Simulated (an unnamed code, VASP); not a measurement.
**Ge8Mo3W in VASP and in the unnamed code**

Contents of INCAR:

```
PREC = Accurate
ENCUT = 600
EDIFF = 1E-6
ISMEAR = 0
SIGMA = 0.1
LREAL = F
LASPH = T
NELM = 80
ALGO = Fast
ISIF = 3
LWAVE = F
LCHARG = F
GGA = PE
IBRION = 2
NSW = 90
EDIFFG = -0.04
```

The input KPOINTS:

```
Automatic mesh
0
Gamma
  4 4 2
```

File POSCAR:

```
Ge8Mo3W
1.0
    2.5282531600     -4.4112071300      0.0000000000
    2.5282531600      4.4112071300      0.0000000000
    0.0000000000      0.0000000000     10.1130126500
Ge Mo W
8 3 1
Direct
    0.6667000100      0.3332999900      0.7500000000
    0.1667000100      0.8332999900      0.5000000000
    0.6667000100      0.3332999900      0.2500000000
    0.1667000100      0.8332999900      0.0000000000
    0.3332999900      0.6667000100      0.7500000000
    0.8332999900      0.1667000100      0.5000000000
    0.3332999900      0.6667000100      0.2500000000
    0.8332999900      0.1667000100      0.0000000000
    0.0000000000      0.0000000000      0.7500000000
    0.0000000000      0.0000000000      0.2500000000
    0.5000000000      0.5000000000      0.0000000000
    0.5000000000      0.5000000000      0.5000000000
```

Input for the unnamed code:

```yaml
crystal:
  lattice:
    - [2.52825316, -4.41120713, 0.0]
    - [2.52825316, 4.41120713, 0.0]
    - [0.0, 0.0, 10.11301265]
  atoms:
    - { symbol: Ge, position: [0.66670001, 0.33329999, 0.75] }
    - { symbol: Ge, position: [0.16670001, 0.83329999, 0.5] }
    - { symbol: Ge, position: [0.66670001, 0.33329999, 0.25] }
    - { symbol: Ge, position: [0.16670001, 0.83329999, 0.0] }
    - { symbol: Ge, position: [0.33329999, 0.66670001, 0.75] }
    - { symbol: Ge, position: [0.83329999, 0.16670001, 0.5] }
    - { symbol: Ge, position: [0.33329999, 0.66670001, 0.25] }
    - { symbol: Ge, position: [0.83329999, 0.16670001, 0.0] }
    - { symbol: Mo, position: [0.0, 0.0, 0.75] }
    - { symbol: Mo, position: [0.0, 0.0, 0.25] }
    - { symbol: Mo, position: [0.5, 0.5, 0.0] }
    - { symbol: W, position: [0.5, 0.5, 0.5] }
basis:
  ecutwfc: 420
kpoints:
  mp_grid: { grid: [4, 4, 2] }
hamiltonian:
  xc: pbe
scf:
  occupations: { method: gaussian, width: 0.1 }
  lower_state_search: "off"
output:
  forces: true
  stress: true
  eigenvalues: true
relax:
  adjacent_minimum: "off"
  f_tol: 0.04
  max_steps: 70
  cell: { stress_tol: 0.4 }
```

Alike in both runs: task relaxation of cell and atoms; functional PBE; k mesh 4 × 4 × 2; occupations gaussian, width 0.1 eV; no spin polarisation.

|  | VASP | unnamed code |
| --- | --- | --- |
| version | VASP 6.6.1 | unnamed code |
| potentials or method | VASP PAW PBE potentials, release 64 (Ge_d, Mo_sv, W_sv), cutoff 600 eV | scalar-relativistic, plane waves, PAW |
| valence electrons in the cell | 168 | 168 |

```tsv
	VASP	unnamed code	unnamed code less VASP
gap on the k mesh at the Fermi level, each at its own relaxed structure (eV)	none	none	-
relaxed volume (Å³/atom)	15.41	15.39	-0.023
relaxed length of the cell vector where the two differ most in proportion (Å)	9.453	9.447	-0.0060
```

A gap of «none» marks a metal or a gap that the smearing closes.

Neither program's run includes spin-orbit coupling. Noted on VASP's run: the volume moved by over 15 %.

Cost of the runs:

- unnamed code: 182 s of wall time on 1 thread of an Intel Xeon at 2.7 GHz, started by `dft run input.yaml --threads 1 --pin off --max-ram 2560MiB --backend cpu --events-out ev --progress --plain --runs-dir out`.

Each run was timed once on a shared host, so it is rough. The unnamed code's time covers its whole relaxation, of 7 steps. The unnamed code was a development build.
